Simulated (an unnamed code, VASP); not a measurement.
**Two plane-wave programs on LiF**

File POSCAR:

```
LiF
1.0
    0.0000000000      1.9948691812      1.9948691812
    1.9948691812      0.0000000000      1.9948691812
    1.9948691812      1.9948691812      0.0000000000
Li F
1 1
Direct
    0.0000000000      0.0000000000      0.0000000000
    0.5000000000      0.5000000000      0.5000000000
```

Contents of INCAR.step1:

```
ALGO = Normal
EDIFF = 1E-5
ENCUT = 830
GGA = PE
GGA_COMPAT = False
ISMEAR = 0
LASPH = True
LCHARG = False
LREAL = False
LWAVE = True
NBANDS = 12
NELM = 120
PREC = Accurate
SIGMA = 0.01
```

INCAR.step2

```
ALGO = Normal
EDIFF = 1E-6
ENCUT = 830
GGA_COMPAT = False
ISIF = 2
ISMEAR = 0
ISTART = 1
LASPH = True
LCHARG = True
LELF = True
LMIXTAU = True
LREAL = False
LVHAR = True
LWAVE = False
METAGGA = R2SCAN
NBANDS = 12
NELM = 120
PREC = Accurate
SIGMA = 0.01
```

Contents of KPOINTS:

```
k-points
0
Gamma
  10 10 10
```

Input for the unnamed code:

```yaml
crystal:
  lattice:
    - [0.0, 1.9948691812, 1.9948691812]
    - [1.9948691812, 0.0, 1.9948691812]
    - [1.9948691812, 1.9948691812, 0.0]
  atoms:
    - { symbol: Li, position: [0.0, 0.0, 0.0] }
    - { symbol: F, position: [0.5, 0.5, 0.5] }
kpoints:
  mp_grid: { grid: [10, 10, 10] }
  band_path:
    path:
      - [0.0, 0.0, 0.0]
      - [0.5, 0.0, 0.5]
      - [0.625, 0.25, 0.625]
      - [0.375, 0.375, 0.75]
      - [0.5, 0.5, 0.5]
      - [0.5, 0.25, 0.75]
      - [0.0375, 0.0375, 0.075]
    npoints: 1
hamiltonian:
  xc: r2scan
scf:
  occupations: { method: fixed }
  n_extra_bands: 4
output:
  forces: true
  stress: true
  eigenvalues: true
```

Alike in both runs: task single point; functional r2SCAN; k mesh 10 × 10 × 10; no spin polarisation.

|  | VASP | unnamed code |
| --- | --- | --- |
| version | VASP 6.6.1 | unnamed code |
| potentials or method | VASP PAW PBE potentials, release 64 (Li_sv, F) | plane waves, PAW |
| plane-wave cutoff (eV) | 830 | 500 |
| occupations | gaussian, width 0.01 eV | fixed |
| valence electrons in the cell | 10 | 10 |

The unnamed code gave:

```
gap on the k mesh at the Fermi level (eV) : 10.33
pressure (GPa)                            : 0.0
```

Task: What did VASP give for the same quantities?

Result: gap on the k mesh at the Fermi level (eV): 10.54; pressure (GPa): -0.3.

VASP's potentials were made for PBE, not for r2SCAN.

Run times:

|  | unnamed code | VASP |
| --- | --- | --- |
| wall time | 2.8 s | not given |
| run on | 1 thread | 1 core |
| processor | Arm Neoverse V1 | Intel Xeon Platinum 8488C (Sapphire Rapids) |
| launch command | `dft run input.yaml --threads 1 --pin off --max-ram 2304MiB --backend cpu --events-out ev --progress --plain --runs-dir out` | `mpirun -np 1 vasp_std > vasp.out` |

Each time is that of a single run on a shared host, so it is rough. A time includes anything else that the run computed. The unnamed code was a development build. These times show the scale of the cost.
